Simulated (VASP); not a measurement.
# Ge2Sb2Te5 (C2) in VASP: single point with PBEsol

Aim: the single point of Ge2Sb2Te5 with PBEsol.

Everything below comes from runs of VASP 6.6.1. Logs are shortened: lines on timing, memory, paths and dates and some standing lists are left out, and cuts for length are marked.

## (1) The cell of the first run

The structure is monoclinic, space group C2 (No. 5). Conventional cell: a = 7.278 Å, b = 4.202 Å, c = 17.106 Å, α = 90.00°, β = 90.00°, γ = 90.00°. Within 3.7 Å of Ge (site symmetry 1) lie 6 Te at 2.81 to 3.17 Å. Within 3.9 Å of Sb (site symmetry 1) lie 6 Te at 2.97 to 3.16 Å. Te (site symmetry 2) has 6 Sb at 3.12 to 3.16 Å and 12 Te at 4.20 to 4.46 Å within 4.5 Å. Te (site symmetry 1) has 3 Sb at 2.97 to 3.01 Å and 3 Ge at 3.17 Å within 3.9 Å. Te (site symmetry 1) has 3 Ge at 2.81 Å and 3 Te at 3.64 Å within 3.7 Å.

## (2) Single point, PBEsol (all Sb atoms moved +0.025 Å, as atom 3 along Cartesian [1 0 0])

INCAR reads:

```
ALGO = Fast
EDIFF = 1E-6
ENCUT = 520
GGA = PS
ISIF = 2
ISMEAR = 0
KPAR = 4
LASPH = True
LCHARG = False
LREAL = False
LWAVE = False
NBANDS = 44
NELM = 60
PREC = Accurate
SIGMA = 0.15
```

KPOINTS reads:

```
k-points
0
Gamma
  12 12 4
```

POSCAR reads:

```
Ge2Sb2Te5
1.0
    4.2017340711      0.0000000000      0.0000000000
   -2.1008670355      3.6388084455      0.0000000000
    0.0000000000      0.0000000000     17.1060849616
Ge Sb Te
2 2 5
Direct
    0.0000000000      0.0000000000      0.3381076066
    0.0000000000      0.0000000000      0.6618923934
    0.3392832577      0.6666666667      0.1166940745
    0.6726165910      0.3333333333      0.8833059255
    0.0000000000      0.0000000000      0.0000000000
    0.3333333333      0.6666666667      0.7810582628
    0.6666666667      0.3333333333      0.2189417372
    0.3333333333      0.6666666667      0.4206821731
    0.6666666667      0.3333333333      0.5793178269
```

Potentials or basis: VASP PAW PBE potentials, release 64 (Ge_d, Sb, Te).

Command:

```sh
cat potpaw_PBE.64/Ge_d/POTCAR potpaw_PBE.64/Sb/POTCAR potpaw_PBE.64/Te/POTCAR > POTCAR
mpirun -np 4 vasp_std > vasp.out
```

OUTCAR:

```text
EDIFF = 1E-6
   ENCUT = 520
   GGA = PS
   ISIF = 2
   ISMEAR = 0
   LASPH = True
   LREAL = False
   NELM = 60
   PREC = Accurate

 ion  position               nearest neighbor table
   1  0.000  0.000  0.338-   8 2.81   8 2.81   8 2.81   7 3.17   7 3.17   7 3.17
   2  0.000  0.000  0.662-   9 2.81   9 2.81   9 2.81   6 3.17   6 3.17   6 3.17
   3  0.339  0.667  0.117-   7 2.97   7 2.99   7 3.01   5 3.12   5 3.14   5 3.16
   4  0.673  0.333  0.883-   6 2.97   6 2.99   6 3.01   5 3.12   5 3.14   5 3.16
   5  0.000  0.000  0.000-   4 3.12   3 3.12   4 3.14   3 3.14   3 3.16   4 3.16
   6  0.333  0.667  0.781-   4 2.97   4 2.99   4 3.01   2 3.17   2 3.17   2 3.17
   7  0.667  0.333  0.219-   3 2.97   3 2.99   3 3.01   1 3.17   1 3.17   1 3.17
   8  0.333  0.667  0.421-   1 2.81   1 2.81   1 2.81   9 3.64   9 3.64   9 3.64
   9  0.667  0.333  0.579-   2 2.81   2 2.81   2 2.81   8 3.64   8 3.64   8 3.64

  LATTYP: Found a hexagonal cell.
 ALAT       =     4.2017340711
 C/A-ratio  =     4.0711964803

  Lattice vectors:

 A1 = (   4.2017340711,   0.0000000000,   0.0000000000)
 A2 = (  -2.1008670355,   3.6388084455,   0.0000000000)
 A3 = (   0.0000000000,   0.0000000000,  17.1060849616)

Analysis of symmetry for initial positions (statically):
=====================================================================
 Subroutine PRICEL returns:
 Original cell was already a primitive cell.

 Routine SETGRP: Setting up the symmetry group for a
 hexagonal supercell.

 Subroutine GETGRP returns: Found  2 space group operations
 (whereof  2 operations were pure point group operations)
 out of a pool of 24 trial point group operations.

The static configuration has the point symmetry C_2 .

Analysis of symmetry for dynamics (positions and initial velocities):
=====================================================================
 Subroutine PRICEL returns:
 Original cell was already a primitive cell.

 Routine SETGRP: Setting up the symmetry group for a
 hexagonal supercell.

 Subroutine GETGRP returns: Found  2 space group operations
 (whereof  2 operations were pure point group operations)
 out of a pool of 24 trial point group operations.

The dynamic configuration has the point symmetry C_2 .

 Subroutine INISYM returns: Found  2 space group operations
 (whereof  2 operations are pure point group operations),
 and found     1 'primitive' translations

----------------------------------------------------------------------------------------

                                     Primitive cell

  volume of cell :     261.5402

  direct lattice vectors                    reciprocal lattice vectors
     4.201734071  0.000000000  0.000000000     0.237996975  0.137407618  0.000000000
    -2.100867035  3.638808446  0.000000000     0.000000000  0.274815236  0.000000000
     0.000000000  0.000000000 17.106084962     0.000000000  0.000000000  0.058458730

  length of vectors
     4.201734071  4.201734071 17.106084962     0.274815236  0.274815236  0.058458730

  position of ions in fractional coordinates (direct lattice)
     0.000000000  0.000000000  0.338107607
     0.000000000  0.000000000  0.661892393
     0.339283258  0.666666667  0.116694075
     0.672616591  0.333333333  0.883305925
     0.000000000  0.000000000  0.000000000
     0.333333333  0.666666667  0.781058263
     0.666666667  0.333333333  0.218941737
     0.333333333  0.666666667  0.420682173
     0.666666667  0.333333333  0.579317827

  ion indices of the primitive-cell ions
   primitive index   ion index
                 1           1
                 2           2
                 3           3
                 4           4
                 5           5
                 6           6
                 7           7
                 8           8
                 9           9

----------------------------------------------------------------------------------------

 KPOINTS: k-points

Automatic generation of k-mesh.
 Grid dimensions read from file:
 generate k-points for:   12   12    4

 Generating k-lattice:

  Cartesian coordinates                     Fractional coordinates (reciprocal lattice)
     0.019833081  0.011450635  0.000000000     0.083333333  0.000000000  0.000000000
     0.000000000  0.022901270  0.000000000     0.000000000  0.083333333  0.000000000
     0.000000000  0.000000000  0.014614682     0.000000000  0.000000000  0.250000000

  Length of vectors
     0.022901270  0.022901270  0.014614682

  Shift w.r.t. Gamma in fractional coordinates (k-lattice)
     0.000000000  0.000000000  0.000000000

 Subroutine IBZKPT returns following result:
 ===========================================

 Found    164 irreducible k-points:

 Following reciprocal coordinates:
            Coordinates               Weight
  0.000000  0.000000  0.000000      1.000000
  0.083333  0.000000  0.000000      4.000000
  0.000000  0.083333  0.000000      2.000000
  0.166667  0.000000  0.000000      4.000000
  0.000000  0.166667  0.000000      2.000000
  0.250000  0.000000  0.000000      4.000000
[... 16 lines left out ...]
 -0.083333  0.416667  0.000000      4.000000
 -0.416667  0.333333  0.000000      4.000000
 [... further k-points ...]
   k-points           NKPTS =    164   k-points in BZ     NKDIM =    164   number of bands    NBANDS=     44
   number of dos      NEDOS =    301   number of ions     NIONS =      9
   total plane-waves  NPLWV = 131072
   dimension x,y,z NGX =    32 NGY =   32 NGZ =  128
   dimension x,y,z NGXF=    64 NGYF=   64 NGZF=  256
   ions per type =               2   2   5
   NGX,Y,Z   is equivalent  to a cutoff of  12.66, 12.66, 12.44 a.u.
   NGXF,Y,Z  is equivalent  to a cutoff of  25.32, 25.32, 24.88 a.u.
 SYSTEM =  unknown system
   PREC   = accura    normal or accurate (medium, high low for compatibility)
   ISTART =      0    job   : 0-new  1-cont  2-samecut
   ICHARG =      2    charge: 1-file 2-atom 10-const
   ISPIN  =      1    spin polarized calculation?
   LNONCOLLINEAR =      F non collinear calculations
   LSORBIT =      F    spin-orbit coupling
   LASPH  =      T    aspherical Exc in radial PAW
   ENCUT  =  520.0 eV  38.22 Ry    6.18 a.u.   7.81  7.81 31.81*2*pi/ulx,y,z
   NELM   =     60;   NELMIN=  2; NELMDL= -5     # of ELM steps
   EDIFF  = 0.1E-05   stopping-criterion for ELM
   LREAL  =      F    real-space projection
   EDIFFG = 0.1E-04   stopping-criterion for IOM
   NSW    =      0    number of steps for IOM
   IBRION =     -1    ionic relax: 0-MD 1-quasi-New 2-CG
   NFREE  =      0    steps in history (QN), initial steepest desc. (CG)
   ISIF   =      2    stress and relaxation
   ISYM   =      2    0-nonsym 1-usesym 2-fastsym
   POTIM  = 0.5000    time-step for ionic-motion
   TEBEG  =    0.0;   TEEND  =   0.0 temperature during run
   PSTRESS=    0.0 pullay stress
   NELECT =      68.0000    total number of electrons
   NUPDOWN=      -1.0000    fix difference up-down
   EMIN   =  10.00;   EMAX   =-10.00  energy-range for DOS
   EFERMI =   0.00;   METHOD = LEGACY
   ISMEAR =     0;   SIGMA  =   0.15  broadening in eV -4-tet -1-fermi 0-gaus
   EFERMI_NEDOS =   21; number of points for ismear=-14 and -15
   IALGO  =     68    algorithm
   IMIX   =      4    mixing-type and parameters
     AMIX     =   0.40;   BMIX     =  1.00
     AMIX_MAG =   1.60;   BMIX_MAG =  1.00
  volume/ion in A,a.u.               =      29.06       196.11
  Fermi-wavevector in a.u.,A,eV,Ry     =   1.044877  1.974530 14.854394  1.091767
  Thomas-Fermi vector in A             =   2.179648
   LORBIT       =      0    0 simple, 1 ext, 2 COOP (PROOUT), +10 PAW based schemes
   GGA     = PS    functional components
   LHFCALC =     F    Hartree Fock is set to
   AEXX    =    0.0000 exact exchange contribution
   IVDW    =     0    specifies the selected vdW correction
   LEPSILON=     F    determine dielectric tensor
   LRPA    =     F    only Hartree local field effects (RPA)
 non-spin polarized calculation
 RMM-DIIS sequential band-by-band and
 Gauss-broadening in eV      SIGMA  =   0.15
  energy-cutoff  :      520.00
  volume of cell :      261.54
 maximum number of plane-waves:      7074
   NGX = 15   NGY = 15   NGZ = 63

 number of electron      68.0000037 magnetization

 Free energy of the ion-electron system (eV)
  ---------------------------------------------------
  ext. energy  EPLUGINS =         0.00000000
  ---------------------------------------------------
  free energy    TOTEN  =       -37.43272394 eV

  energy without entropy =      -37.42110846  energy(sigma->0) =      -37.42691620

 E-fermi :   6.7455     XC(G=0):  -9.7600

 val. band max:        6.7426014752   @ k =   0.0000   0.0833   0.5000
 cond. band min:       6.7605025223   @ k =   0.0000   0.0000   0.0000
 fundamental gap:      0.0179010471
 Fermi energy:         6.7455209342

 k-point     1 :       0.0000    0.0000    0.0000
  band No.  band energies     occupation
      1     -18.0712      2.00000
      2     -18.0712      2.00000
      3     -18.0707      2.00000
      4     -18.0707      2.00000
      5     -18.0588      2.00000
      6     -18.0588      2.00000
[... 36 lines left out ...]
     43       8.6252      0.00000
     44       9.1523      0.00000

 k-point     2 :       0.0833    0.0000    0.0000
  band No.  band energies     occupation
      1     -18.0714      2.00000
      2     -18.0711      2.00000
      3     -18.0708      2.00000
      4     -18.0705      2.00000
      5     -18.0589      2.00000
      6     -18.0588      2.00000
[... 36 lines left out ...]
     43       8.9108      0.00000
     44       9.2127      0.00000

 k-point     3 :       0.0000    0.0833    0.0000
  band No.  band energies     occupation
      1     -18.0713      2.00000
      2     -18.0713      2.00000
      3     -18.0706      2.00000
      4     -18.0706      2.00000
      5     -18.0589      2.00000
      6     -18.0588      2.00000
[... 36 lines left out ...]
     43       8.8609      0.00000
     44       9.2898      0.00000

 k-point     4 :       0.1667    0.0000    0.0000
  band No.  band energies     occupation
      1     -18.0719      2.00000
      2     -18.0714      2.00000
      3     -18.0705      2.00000
      4     -18.0700      2.00000
      5     -18.0592      2.00000
      6     -18.0588      2.00000
[... 882 lines left out ...]
     43       9.7667      0.00000
     44      10.1610      0.00000

 k-point    23 :      -0.0833    0.4167    0.0000
  band No.  band energies     occupation
      1     -18.0733      2.00000
      2     -18.0732      2.00000
      3     -18.0690      2.00000
      4     -18.0689      2.00000
      5     -18.0598      2.00000
      6     -18.0597      2.00000
[... 36 lines left out ...]
     43       9.7694      0.00000
     44      10.3015      0.00000

 k-point    24 :      -0.4167    0.3333    0.0000
  band No.  band energies     occupation
      1     -18.0735      2.00000
      2     -18.0730      2.00000
      3     -18.0692      2.00000
      4     -18.0687      2.00000
      5     -18.0599      2.00000
      6     -18.0595      2.00000
[... 36 lines left out ...]
     43       9.7679      0.00000
     44      10.1615      0.00000

 [... further k-points ...]

------------------------ aborting loop because EDIFF is reached ----------------------------------------

  FORCE on cell =-STRESS in cart. coord.  units (eV):
  Direction    XX          YY          ZZ          XY          YZ          ZX
  --------------------------------------------------------------------------------------
  -------------------------------------------------------------------------------------
  Total        0.1439694      0.1423251      0.1062837      0.0000000     -0.0047894     -0.0000000
  in kB        0.8819470      0.8718739      0.6510869      0.0000000     -0.0293397     -0.0000000
  external PRESSURE =       0.8016359 kB  Pullay stress =       0.0000000 kB

 VOLUME and BASIS-vectors are now :
 -----------------------------------------------------------------------------
  energy-cutoff  :      520.00
  volume of cell :      261.54
      direct lattice vectors                 reciprocal lattice vectors
     4.201734071  0.000000000  0.000000000     0.237996975  0.137407618  0.000000000
    -2.100867035  3.638808446  0.000000000     0.000000000  0.274815236  0.000000000
     0.000000000  0.000000000 17.106084962     0.000000000  0.000000000  0.058458730

 POSITION                                       TOTAL-FORCE (eV/Angst)
 -----------------------------------------------------------------------------------
      0.00000      0.00000      5.78370         0.009225     -0.000209     -0.019370
      0.00000      0.00000     11.32239         0.009225      0.000209      0.019370
      0.02500      2.42587      1.99618        -0.063899      0.000566     -0.032922
      2.12587      1.21294     15.10991        -0.063899     -0.000566      0.032922
      0.00000      0.00000      0.00000         0.040887      0.000000      0.000000
     -0.00000      2.42587     13.36085         0.049849      0.000708     -0.034008
      2.10087      1.21294      3.74524         0.049849     -0.000708      0.034008
     -0.00000      2.42587      7.19622        -0.015618      0.000129      0.021390
      2.10087      1.21294      9.90986        -0.015618     -0.000129     -0.021390
 -----------------------------------------------------------------------------------
    total drift:                               -0.000007      0.000000      0.000000

  FREE ENERGIE OF THE ION-ELECTRON SYSTEM (eV)
  ---------------------------------------------------
  free  energy   TOTEN  =       -37.4327239379 eV

  energy  without entropy=      -37.4211084597  energy(sigma->0) =      -37.42691620
```

Wall time 16 min (4 MPI ranks of Oxide Virtual Turin-like, shared host); peak memory 1.5 GiB.

Results:

```yaml
Free_energy: -37.4327 eV
Pressure: 0.1 GPa
Largest_force: 0.072 eV/Å
Band_gap_on_the_k_mesh: zero (bands 34 and 35 overlap by 0.04 eV)
```

Forces in eV/Å, atoms in the order of the input:
```
Ge   0.009  0.000 -0.019
Ge   0.009  0.000  0.019
Sb  -0.064  0.001 -0.033
Sb  -0.064 -0.001  0.033
Te   0.041  0.000  0.000
Te   0.050  0.001 -0.034
Te   0.050 -0.001  0.034
Te  -0.016  0.000  0.021
Te  -0.016  0.000 -0.021
```

Caveat: the cell differs from its parent crystal (all Sb atoms moved +0.025 Å, as atom 3 along Cartesian [1 0 0]); the PAW data sets were made with another functional, which shifts forces and pressure a little; spin-orbit coupling is left out, which moves the levels of the heavy elements.
